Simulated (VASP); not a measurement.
Sr:

```
Sr
1.0
    -2.42500    2.42500    2.42500
     2.42500   -2.42500    2.42500
     2.42500    2.42500   -2.42500
Sr
1
Cartesian
  0.0000 0.0000 0.0000
```

This isn't the form of Sr at room conditions, which is fcc.

Base run:

| Quantity | Value |
| --- | --- |
| Program | VASP 6.6.1 |
| Functional | PBE |
| Potentials or basis | VASP PAW PBE potentials, release 64 (Sr_sv) |
| Cutoff | 520 eV |
| k mesh | 8 × 8 × 8 |
| Occupations | fermi-dirac, width 0.05 eV |
| Spin | no spin polarisation |

Its results: band gap on the k mesh zero (bands 5 and 6 overlap by 0.42 eV); pressure -0.6 GPa.

**Question.** The run is repeated on the same cell with these changes: k mesh from 8 × 8 × 8 to 3 × 3 × 3. What comes out?

**Answer.** Band gap on the k mesh zero (filled and empty bands touch); pressure -0.1 GPa.

Caveats: some runs use coarse meshes.

Of two timed runs behind this, the shorter took 4.9 s of wall time and the longer 14 s, on one MPI rank of Intel Xeon Platinum 8259CL (Skylake/Cascade Lake). Launch command: `mpirun -np 1 vasp_std > vasp.out`. The hosts were shared with other jobs.
